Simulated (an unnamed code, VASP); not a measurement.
# VPt in VASP and in the unnamed code

INCAR

```
PREC = Accurate
ENCUT = 600
EDIFF = 1E-6
ISMEAR = 0
SIGMA = 0.1
LREAL = F
LASPH = T
NELM = 150
ALGO = Fast
ISIF = 3
LWAVE = F
LCHARG = F
ISPIN = 2
MAGMOM = 0.13 0
LORBIT = 11
LMAXMIX = 4
IBRION = 2
NSW = 100
EDIFFG = -0.05
```

Contents of KPOINTS:

```
Automatic mesh
0
Gamma
  8 8 6
```

The input POSCAR:

```
VPt
1.0
    2.6940768363      0.0000000000      0.0000000000
    0.0000000000      2.6940768363      0.0000000000
    0.0000000000      0.0000000000      3.8800000000
V Pt
1 1
Direct
    0.5000000000      0.5000000000      0.5000000000
    0.0000000000      0.0000000000      0.0000000000
```

Input for the unnamed code:

```yaml
crystal:
  lattice:
    - [2.6940768363, 0.0, 0.0]
    - [0.0, 2.6940768363, 0.0]
    - [0.0, 0.0, 3.88]
  atoms:
    - { symbol: V, position: [0.5, 0.5, 0.5], spin: 0.13 }
    - { symbol: Pt, position: [0.0, 0.0, 0.0] }
basis:
  ecutwfc: 420
kpoints:
  mp_grid: { grid: [8, 8, 6] }
hamiltonian:
  xc: lda
scf:
  occupations: { method: gaussian, width: 0.1 }
output:
  forces: true
  stress: true
  eigenvalues: true
  populations: true
magnetization:
  spin_polarized: true
relax:
  adjacent_minimum: "off"
  f_tol: 0.05
  max_steps: 80
  cell: { stress_tol: 0.5 }
```

Alike in both runs: task relaxation of cell and atoms; functional LDA; k mesh 8 × 8 × 6; occupations gaussian, width 0.1 eV; collinear spin.

```csv
,VASP,unnamed code
version,VASP 6.6.1,unnamed code
potentials or method,"VASP PAW LDA potentials, release 64 (V_sv, Pt)","scalar-relativistic, plane waves, PAW"
plane-wave cutoff (eV),600,420
valence electrons in the cell,23,31
```

The unnamed code gave:

* gap on the k mesh at the Fermi level, each at its own relaxed structure (eV): none
* net moment per atom (μB): 0.00
* relaxed volume (Å³/atom): 13.46
* relaxed length of the cell vector where the two differ most in proportion (Å): 2.648

**Question.** What did VASP give for the same quantities?

**Answer.** gap on the k mesh at the Fermi level, each at its own relaxed structure (eV): none; net moment per atom (μB): 0.00; relaxed volume (Å³/atom): 13.52; relaxed length of the cell vector where the two differ most in proportion (Å): 2.652.

LDA's correlation is that of Perdew and Zunger in VASP and of Perdew and Wang (1992) in the unnamed code. A gap of «none» marks a metal or a gap that the smearing closes. VASP's potentials hold 23 valence electrons a cell and the unnamed code's 31, so a difference there can come from the potentials and not from the codes. The unnamed code's warnings: seeded moment not kept.

Neither program's run includes spin-orbit coupling.

Time and hardware:

- unnamed code: 26 s of wall time on 1 thread of an Arm Neoverse V1, started by `dft run input.yaml --threads 1 --pin off --max-ram 3072MiB --backend cpu --events-out ev --progress --plain --runs-dir out`.

Each time is that of a single run on a host shared with other jobs, which can slow it. The unnamed code's time covers its whole relaxation, of 5 steps. The unnamed code was a development build.
